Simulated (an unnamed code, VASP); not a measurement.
**Two plane-wave programs on LiTaO2**

Contents of INCAR:

```
PREC = Accurate
ENCUT = 750
EDIFF = 1E-7
ISMEAR = 0
SIGMA = 0.1
LREAL = F
LASPH = T
NELM = 120
ALGO = Normal
ISIF = 3
LWAVE = F
LCHARG = F
GGA = PE
IBRION = 2
NSW = 90
EDIFFG = -0.04
GGA_COMPAT = F
NELMIN = 4
```

The input KPOINTS:

```
Automatic mesh
0
Gamma
  6 6 2
```

POSCAR

```
LiTaO2
1.0
    3.1465189900      0.0000000000      0.0000000000
    0.0000000000      3.1465189900      0.0000000000
    0.0000000000      0.0000000000      8.4896697400
Li Ta O
2 2 4
Direct
    0.5000000000      0.5000000000      0.5000000000
    0.0000000000      0.0000000000      0.5000000000
    0.5000000000      0.0000000000      0.8159209500
    0.0000000000      0.5000000000      0.1840790500
    0.5000000000      0.0000000000      0.5953276800
    0.0000000000      0.5000000000      0.4046723200
    0.0000000000      0.5000000000      0.8249592800
    0.5000000000      0.0000000000      0.1750407200
```

Input for the unnamed code:

```yaml
crystal:
  lattice:
    - [3.14651899, 0.0, 0.0]
    - [0.0, 3.14651899, 0.0]
    - [0.0, 0.0, 8.48966974]
  atoms:
    - { symbol: Li, position: [0.5, 0.5, 0.5] }
    - { symbol: Li, position: [0.0, 0.0, 0.5] }
    - { symbol: Ta, position: [0.5, 0.0, 0.81592095] }
    - { symbol: Ta, position: [0.0, 0.5, 0.18407905] }
    - { symbol: O, position: [0.5, 0.0, 0.59532768] }
    - { symbol: O, position: [0.0, 0.5, 0.40467232] }
    - { symbol: O, position: [0.0, 0.5, 0.82495928] }
    - { symbol: O, position: [0.5, 0.0, 0.17504072] }
basis:
  ecutwfc: 420
kpoints:
  mp_grid: { grid: [6, 6, 2] }
hamiltonian:
  xc: pbe
scf:
  occupations: { method: gaussian, width: 0.1 }
  lower_state_search: "off"
output:
  forces: true
  stress: true
  eigenvalues: true
relax:
  adjacent_minimum: "off"
  f_tol: 0.04
  max_steps: 70
  cell: { stress_tol: 0.4 }
```

Change from the starting cell: species swapped into the LiBiO2 type (P4/nmm, No. 129).

Alike in both runs: task relaxation of cell and atoms; functional PBE; k mesh 6 × 6 × 2; occupations gaussian, width 0.1 eV; no spin polarisation.

|  | VASP | unnamed code |
| --- | --- | --- |
| version | VASP 6.6.1 | unnamed code |
| potentials or method | VASP PAW PBE potentials, release 64 (Li_sv, Ta_pv, O), cutoff 750 eV | scalar-relativistic, plane waves, PAW |
| valence electrons in the cell | 52 | 56 |

|  | VASP | unnamed code | unnamed code less VASP |
| --- | --- | --- | --- |
| gap on the k mesh at the Fermi level, each at its own relaxed structure (eV) | none | none | - |
| relaxed volume (Å³/atom) | 9.87 | 9.86 | -0.010 |
| relaxed length of the cell vector where the two differ most in proportion (Å) | 8.188 | 8.181 | -0.0067 |

A gap of «none» marks a metal or a gap that the smearing closes. VASP's potentials hold 52 valence electrons a cell and the unnamed code's 56, so a difference there can come from the potentials and not from the codes.

The k mesh is coarse, so the values compare programs but aren't converged. Neither program's run includes spin-orbit coupling.

Cost of the runs:

- unnamed code: 53 s of wall time on 1 thread of an Intel Xeon Platinum 8259CL (Skylake/Cascade Lake), started by `dft run input.yaml --threads 1 --pin off --max-ram 2560MiB --backend cpu --events-out ev --progress --plain --runs-dir out`.

Each run was timed once on a shared host, so it is rough. The unnamed code's time covers its whole relaxation, of 8 steps. The unnamed code was a development build. These times show the scale of the cost.
